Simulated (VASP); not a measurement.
A run of VASP 6.6.1 is set up as follows.

Contents of INCAR:

```
SYSTEM = PmSe
  PREC = Accurate
  ENCUT = 600
  EDIFF = 1E-6
  ISMEAR = 0
  SIGMA = 0.05
  LREAL = .FALSE.
  LASPH = .TRUE.
  NELM = 200
  ALGO = Normal
  ISIF = 2
  LWAVE = .FALSE.
  LCHARG = .FALSE.
  ISPIN = 2
  MAGMOM = 4 0
  LORBIT = 11
  LMAXMIX = 6
  LDAU = .TRUE.
  LDAUTYPE = 2
  LDAUL = 3 -1
  LDAUU = 1 0
  LDAUJ = 0 0
  LDAUPRINT = 1
  GGA = CA
  NBANDS = 22
  GGA_COMPAT = .FALSE.
```

The input KPOINTS:

```
regular mesh
0
G
  6 6 6
  0 0 0
```

POSCAR

```
PmSe
1.0
    0.0000000000      2.9695369900      2.9695369900
    2.9695369900      0.0000000000      2.9695369900
    2.9695369900      2.9695369900      0.0000000000
Pm Se
1 1
Direct
    0.5000000000      0.5000000000      0.5000000000
    0.0000000000      0.0000000000      0.0000000000
```

Potentials or basis: VASP PAW PBE potentials, release 64 (Pm, Se).

Run with:

```bash
$ cat potpaw_PBE.64/Pm/POTCAR potpaw_PBE.64/Se/POTCAR > POTCAR
$ mpirun -np 1 vasp_std > vasp.out
```

(1) What does it give for the net moment?

(2) Estimate the pressure.

(3) Predict the site moments.

## Answers

(1) 4.74 μB per cell.

(2) -2.5 GPa.

(3) Pm +4.47; Se -0.05 μB.

Caveat: the magnetic or orbital state may not be the lowest; the PAW data sets were made with another functional, which shifts forces and pressure a little.

The LDA+U single point behind this (2 atoms in its input) took 50 s (wall time) on one MPI rank of Intel Xeon 8481C. The host was shared, so the time is rough.
